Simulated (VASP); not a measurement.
# Ca (Fm-3m) in VASP: relaxation of cell and atoms with LDA

Aim: the relaxation of cell and atoms of Ca with LDA.

All numbers are computed with VASP 6.6.1; they aren't measurements. Logs are shortened: lines on timing, memory, paths and dates and some standing lists are left out, and cuts for length are marked.

**1. The cell of the first run**

Symmetry: Fm-3m, No. 225, cubic system. Conventional cell: a = 5.588 Å, b = 5.588 Å, c = 5.588 Å, α = 90.00°, β = 90.00°, γ = 90.00°. Ca (site symmetry m-3m) has 12 Ca at 3.95 Å within 5.2 Å.

**2. Relaxation of cell and atoms, LDA**

INCAR reads:

```
SYSTEM = Ca
PREC = Accurate
ENCUT = 500
EDIFF = 1E-7
ISMEAR = -1
SIGMA = 0.1
LREAL = .False.
LASPH = .True.
NELM = 120
ALGO = Normal
ISIF = 3
LWAVE = .False.
LCHARG = .False.
GGA = CA
IBRION = 2
NSW = 80
EDIFFG = -0.01
GGA_COMPAT = .False.
NELMIN = 4
```

KPOINTS reads:

```
Automatic mesh
0
Gamma
  10 10 10
  0 0 0
```

POSCAR reads:

```
Ca
1.0
    0.0000000000      2.7942000000      2.7942000000
    2.7942000000      0.0000000000      2.7942000000
    2.7942000000      2.7942000000      0.0000000000
Ca
1
Direct
    0.0000000000      0.0000000000      0.0000000000
```

Potentials or basis: VASP PAW LDA potentials, release 64 (Ca_sv).

Launch:

```console
$ cat potpaw_LDA.64/Ca_sv/POTCAR > POTCAR
$ mpirun -np 1 vasp_std > vasp.out
```

OUTCAR:

```text
SYSTEM = Ca
   PREC = Accurate
   ENCUT = 500
   EDIFF = 1E-7
   ISMEAR = -1
   LREAL = .False.
   LASPH = .True.
   NELM = 120
   ISIF = 3
   GGA = CA
   IBRION = 2
   NSW = 80
   EDIFFG = -0.01
   NELMIN = 4

 ion  position               nearest neighbor table
   1  0.000  0.000  0.000-

  LATTYP: Found a face centered cubic cell.
 ALAT       =     5.5884000000

  Lattice vectors:

 A1 = (   0.0000000000,   2.7942000000,   2.7942000000)
 A2 = (   2.7942000000,   0.0000000000,   2.7942000000)
 A3 = (   2.7942000000,   2.7942000000,   0.0000000000)

Analysis of symmetry for initial positions (statically):
=====================================================================
 Subroutine PRICEL returns:
 Original cell was already a primitive cell.

 Routine SETGRP: Setting up the symmetry group for a
 face centered cubic supercell.

 Subroutine GETGRP returns: Found 48 space group operations
 (whereof 48 operations were pure point group operations)
 out of a pool of 48 trial point group operations.

The static configuration has the point symmetry O_h .

Analysis of symmetry for dynamics (positions and initial velocities):
=====================================================================
 Subroutine PRICEL returns:
 Original cell was already a primitive cell.

 Routine SETGRP: Setting up the symmetry group for a
 face centered cubic supercell.

 Subroutine GETGRP returns: Found 48 space group operations
 (whereof 48 operations were pure point group operations)
 out of a pool of 48 trial point group operations.

The dynamic configuration has the point symmetry O_h .

 Subroutine INISYM returns: Found 48 space group operations
 (whereof 48 operations are pure point group operations),
 and found     1 'primitive' translations

----------------------------------------------------------------------------------------

                                     Primitive cell

  volume of cell :      43.6317

  direct lattice vectors                    reciprocal lattice vectors
     0.000000000  2.794200000  2.794200000    -0.178942094  0.178942094  0.178942094
     2.794200000  0.000000000  2.794200000     0.178942094 -0.178942094  0.178942094
     2.794200000  2.794200000  0.000000000     0.178942094  0.178942094 -0.178942094

  length of vectors
     3.951595536  3.951595536  3.951595536     0.309936799  0.309936799  0.309936799

  position of ions in fractional coordinates (direct lattice)
     0.000000000  0.000000000  0.000000000

  ion indices of the primitive-cell ions
   primitive index   ion index
                 1           1

----------------------------------------------------------------------------------------

 KPOINTS: Automatic mesh

Automatic generation of k-mesh.
 Grid dimensions read from file:
 generate k-points for:   10   10   10

 Generating k-lattice:

  Cartesian coordinates                     Fractional coordinates (reciprocal lattice)
    -0.017894209  0.017894209  0.017894209     0.100000000  0.000000000  0.000000000
     0.017894209 -0.017894209  0.017894209     0.000000000  0.100000000  0.000000000
     0.017894209  0.017894209 -0.017894209     0.000000000  0.000000000  0.100000000

  Length of vectors
     0.030993680  0.030993680  0.030993680

  Shift w.r.t. Gamma in fractional coordinates (k-lattice)
     0.000000000  0.000000000  0.000000000

 Subroutine IBZKPT returns following result:
 ===========================================

 Found     47 irreducible k-points:

 Following reciprocal coordinates:
            Coordinates               Weight
  0.000000  0.000000  0.000000      1.000000
  0.100000  0.000000  0.000000      8.000000
  0.200000  0.000000  0.000000      8.000000
  0.300000  0.000000  0.000000      8.000000
  0.400000  0.000000  0.000000      8.000000
  0.500000  0.000000  0.000000      4.000000
[... 16 lines left out ...]
  0.300000  0.300000  0.000000      6.000000
  0.400000  0.300000  0.000000     24.000000
 [... further k-points ...]
   k-points           NKPTS =     47   k-points in BZ     NKDIM =     47   number of bands    NBANDS=      9
   number of dos      NEDOS =    301   number of ions     NIONS =      1
   total plane-waves  NPLWV =  27000
   dimension x,y,z NGX =    30 NGY =   30 NGZ =   30
   dimension x,y,z NGXF=    60 NGYF=   60 NGZF=   60
   ions per type =               1
   NGX,Y,Z   is equivalent  to a cutoff of  12.62, 12.62, 12.62 a.u.
   NGXF,Y,Z  is equivalent  to a cutoff of  25.24, 25.24, 25.24 a.u.
 SYSTEM =  Ca
   PREC   = accura    normal or accurate (medium, high low for compatibility)
   ISTART =      0    job   : 0-new  1-cont  2-samecut
   ICHARG =      2    charge: 1-file 2-atom 10-const
   ISPIN  =      1    spin polarized calculation?
   LNONCOLLINEAR =      F non collinear calculations
   LSORBIT =      F    spin-orbit coupling
   LASPH  =      T    aspherical Exc in radial PAW
   ENCUT  =  500.0 eV  36.75 Ry    6.06 a.u.   7.20  7.20  7.20*2*pi/ulx,y,z
   NELM   =    120;   NELMIN=  4; NELMDL= -5     # of ELM steps
   EDIFF  = 0.1E-06   stopping-criterion for ELM
   LREAL  =      F    real-space projection
   EDIFFG = -.1E-01   stopping-criterion for IOM
   NSW    =     80    number of steps for IOM
   IBRION =      2    ionic relax: 0-MD 1-quasi-New 2-CG
   NFREE  =      1    steps in history (QN), initial steepest desc. (CG)
   ISIF   =      3    stress and relaxation
   ISYM   =      2    0-nonsym 1-usesym 2-fastsym
   POTIM  = 0.5000    time-step for ionic-motion
   TEBEG  =    0.0;   TEEND  =   0.0 temperature during run
   PSTRESS=    0.0 pullay stress
   NELECT =      10.0000    total number of electrons
   NUPDOWN=      -1.0000    fix difference up-down
   EMIN   =  10.00;   EMAX   =-10.00  energy-range for DOS
   EFERMI =   0.00;   METHOD = LEGACY
   ISMEAR =    -1;   SIGMA  =   0.10  broadening in eV -4-tet -1-fermi 0-gaus
   EFERMI_NEDOS =   21; number of points for ismear=-14 and -15
   IALGO  =     38    algorithm
   IMIX   =      4    mixing-type and parameters
     AMIX     =   0.40;   BMIX     =  1.00
     AMIX_MAG =   1.60;   BMIX_MAG =  1.00
  volume/ion in A,a.u.               =      43.63       294.44
  Fermi-wavevector in a.u.,A,eV,Ry     =   1.001861  1.893242 13.656506  1.003725
  Thomas-Fermi vector in A             =   2.134310
   LORBIT       =      0    0 simple, 1 ext, 2 COOP (PROOUT), +10 PAW based schemes
   GGA     = CA    functional components
   LHFCALC =     F    Hartree Fock is set to
   AEXX    =    0.0000 exact exchange contribution
   IVDW    =     0    specifies the selected vdW correction
   LEPSILON=     F    determine dielectric tensor
   LRPA    =     F    only Hartree local field effects (RPA)
 conjugate gradient relaxation of ions
 non-spin polarized calculation
  energy-cutoff  :      500.00
  volume of cell :       43.63
 maximum number of plane-waves:      1122
 NGX is ok and might be reduce to    30

--------------------------------------- Ionic step        1  -------------------------------------------

 number of electron      10.0000000 magnetization

 number of electron       9.9999997 magnetization

 Free energy of the ion-electron system (eV)
  ---------------------------------------------------
  ext. energy  EPLUGINS =         0.00000000
  ---------------------------------------------------
  free energy    TOTEN  =        -2.18788298 eV

  energy without entropy =       -2.14608879  energy(sigma->0) =       -2.16698588

------------------------ aborting loop because EDIFF is reached ----------------------------------------

  FORCE on cell =-STRESS in cart. coord.  units (eV):
  Direction    XX          YY          ZZ          XY          YZ          ZX
  --------------------------------------------------------------------------------------
  -------------------------------------------------------------------------------------
  Total       -0.5771012     -0.5771012     -0.5771012     -0.0000000     -0.0000000      0.0000000
  in kB      -21.1914218    -21.1914218    -21.1914218     -0.0000000     -0.0000000      0.0000000
  external PRESSURE =     -21.1914218 kB  Pullay stress =       0.0000000 kB
[... 90 lines left out ...]
  energy  without entropy=       -2.1880319650  energy(sigma->0) =       -2.20794155

--------------------------------------- Ionic step        4  -------------------------------------------

 number of electron       9.9999999 magnetization

 Free energy of the ion-electron system (eV)
  ---------------------------------------------------
  ext. energy  EPLUGINS =         0.00000000
  ---------------------------------------------------
  free energy    TOTEN  =        -2.22790796 eV

  energy without entropy =       -2.18818748  energy(sigma->0) =       -2.20804772

 E-fermi :   2.2066     XC(G=0):  -8.2983

 val. band max:        2.2002645976   @ k =  -0.3000   0.4000   0.1000
 cond. band min:       2.2194713789   @ k =  -0.3000   0.5000   0.2000
 fundamental gap:      0.0192067813
 Fermi energy:         2.2066478056

 k-point     1 :       0.0000    0.0000    0.0000
  band No.  band energies     occupation
      1     -39.1330      2.00000
      2     -20.3243      2.00000
      3     -20.3243      2.00000
      4     -20.3243      2.00000
      5      -1.9999      2.00000
      6       4.5431      0.00000
      7       4.5431      0.00000
      8       4.5431      0.00000
      9       5.7465      0.00000
[... 265 lines left out ...]
 k-point    24 :       0.4000    0.3000    0.0000
  band No.  band energies     occupation
      1     -39.1080      2.00000
      2     -20.4832      2.00000
      3     -20.3888      2.00000
      4     -20.3823      2.00000
      5       0.6772      2.00000
      6       2.9285      0.00146
      7       3.7126      0.00000
      8       5.6433      0.00000
      9       5.9982      0.00000

 [... further k-points ...]
[... 5 lines left out ...]
  --------------------------------------------------------------------------------------
  -------------------------------------------------------------------------------------
  Total        0.0010251      0.0010251      0.0010251      0.0000000      0.0000000      0.0000000
  in kB        0.0430768      0.0430768      0.0430768      0.0000000      0.0000000      0.0000000
  external PRESSURE =       0.0430768 kB  Pullay stress =       0.0000000 kB
[... 16 lines left out ...]
  FREE ENERGIE OF THE ION-ELECTRON SYSTEM (eV)
  ---------------------------------------------------
  free  energy   TOTEN  =        -2.2279079608 eV

  energy  without entropy=       -2.1881874836  energy(sigma->0) =       -2.20804772

 reached required accuracy - stopping structural energy minimisation
```

It used 92 s of CPU time on 1 thread of Intel Xeon 8481C (shared host).

What came out:

* Free energy: -2.2279 eV
* Relaxed volume: 38.13 Å³/atom
* Relaxed cell: a = 3.778 Å, b = 3.778 Å, c = 3.778 Å, α = 60.00°, β = 60.00°, γ = 60.00°
* Space group after relaxing (to 0.1 Å): Fm-3m (No. 225)
* Energy gained by relaxing: 40.0 meV/atom
* Ionic steps: 4
* Pressure after relaxing: 0.0 GPa
* Band gap on the k mesh: zero (bands 5 and 6 overlap by 0.08 eV)

Step by step:
| step | energy change (eV) | largest force (eV/Å) | pressure (GPa) | volume (Å³) |
| --- | --- | --- | --- | --- |
| 1 | 0.0000 | 0.0000 | -2.12 | 43.63 |
| 2 | -0.0343 | 0.0000 | -0.90 | 40.09 |
| 3 | -0.0400 | 0.0000 | -0.10 | 38.33 |
| 4 | -0.0400 | 0.0000 | 0.00 | 38.13 |

Final structure:
```cif
data_structure
_symmetry_space_group_name_H-M 'P 1'
_symmetry_Int_Tables_number 1
_cell_length_a 3.7779
_cell_length_b 3.7779
_cell_length_c 3.7779
_cell_angle_alpha 60.000
_cell_angle_beta 60.000
_cell_angle_gamma 60.000
_cell_volume 38.13
loop_
_atom_site_label
_atom_site_type_symbol
_atom_site_fract_x
_atom_site_fract_y
_atom_site_fract_z
_atom_site_occupancy
Ca1 Ca 0.00000 0.00000 0.00000 1
```

Levels at points of the mesh, in eV from the Fermi level:
```tsv
k point	band 2	band 3	band 4	band 5	band 6	band 7	band 8	band 9
(0.00, 0.00, 0.00)	-22.53	-22.53	-22.53	-4.21	2.34	2.34	2.34	3.54
(0.50, 0.00, 0.00)	-22.74	-22.56	-22.56	-1.09	-0.02	2.22	2.22	4.32
(0.50, 0.50, 0.00)	-22.73	-22.61	-22.61	-0.61	0.42	1.20	4.31	4.53
```
